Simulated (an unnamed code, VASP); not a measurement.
# NbC: VASP beside the unnamed code

```xyz
2
Lattice="0.0000 2.1560 2.2000 2.1560 0.0000 2.2000 2.1560 2.1560 0.0000" Properties=species:S:1:pos:R:3 pbc="T T T"
Nb    0.0000    0.0000    0.0000
C     2.1560    2.1560    2.2000
```

Change from the starting cell: equal xx and yy strain of -2 %.

Alike in both runs: task single point; functional PBEsol; k mesh 14 × 14 × 14; occupations fermi-dirac, width 0.08 eV; no spin polarisation.

|  | VASP | unnamed code |
| --- | --- | --- |
| version | VASP 6.6.1 | unnamed code |
| potentials or method | VASP PAW PBE potentials, release 64 (Nb_sv, C), cutoff 600 eV | all-electron LAPW, scalar-relativistic |

The unnamed code gave:

| Item | Value |
| --- | --- |
| pressure (GPa) | 28.0 |
| traceless stress, the component that is largest in VASP (GPa) | -10.61 |

Estimate VASP's values.

pressure (GPa): 27.5; traceless stress, the component that is largest in VASP (GPa): -10.62.

VASP's potentials were made for PBE, not for PBEsol. The unnamed code ran all-electron here, and VASP with PAW potentials.

How long it took:

- unnamed code: 46 s of wall time on 1 thread of an Intel Xeon 6975P-C (Granite Rapids), started by `dft run input.yaml --threads 1 --pin off --max-ram 3072MiB --backend cpu --events-out ev --progress --plain --runs-dir out`.

Each time is that of a single run on a shared host, so it is rough. A run may also have computed things that aren't shown. The unnamed code was a development build. These times show the scale of the cost.
